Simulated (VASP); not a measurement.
Runs of VASP 6.6.1 on SiHg3S. The structure is that of space group Pm-3m (No. 221), or close to it. The cells are those of the table. 

```tsv
cell	k mesh	smearing	gap on the mesh (eV)	pressure (GPa)
a = 4.973 Å, 5 atoms	4 × 4 × 4	gaussian 0.05 eV	none	2.1
a = 5.031 Å, 5 atoms	8 × 8 × 8	fermi-dirac 0.15 eV	none	-0.2
a = 5.720 Å, 5 atoms	4 × 4 × 4	gaussian 0.05 eV	none	(a)
a = 5.623 Å, 5 atoms	4 × 4 × 4	gaussian 0.05 eV	none	-5.9
```

Alike in all rows: task single point; level LDA; potentials or basis VASP PAW LDA potentials, release 64 (Si, S, Hg); no spin polarisation; cutoff (eV) 500.

Q: Estimate the missing entries.

A: (a) -6.0.

Caveats: spin-orbit coupling is left out, which moves the levels of the heavy elements; the cell stands under tension (at least some runs).

A k mesh can miss the band edges, and the runs leave out spin-orbit coupling on Hg.

A gap of «none» marks levels without a gap at the run's occupations.

Cost: 4 timed runs behind this (LDA single point; inputs of 5 atoms) took 32 s to 2.5 min of wall time each, on one MPI rank of Intel Xeon (Emerald Rapids) or Intel Xeon 8481C. Launch command: `mpirun -np 1 vasp_std > vasp.out`. The hosts were shared with other jobs, which can slow a run.
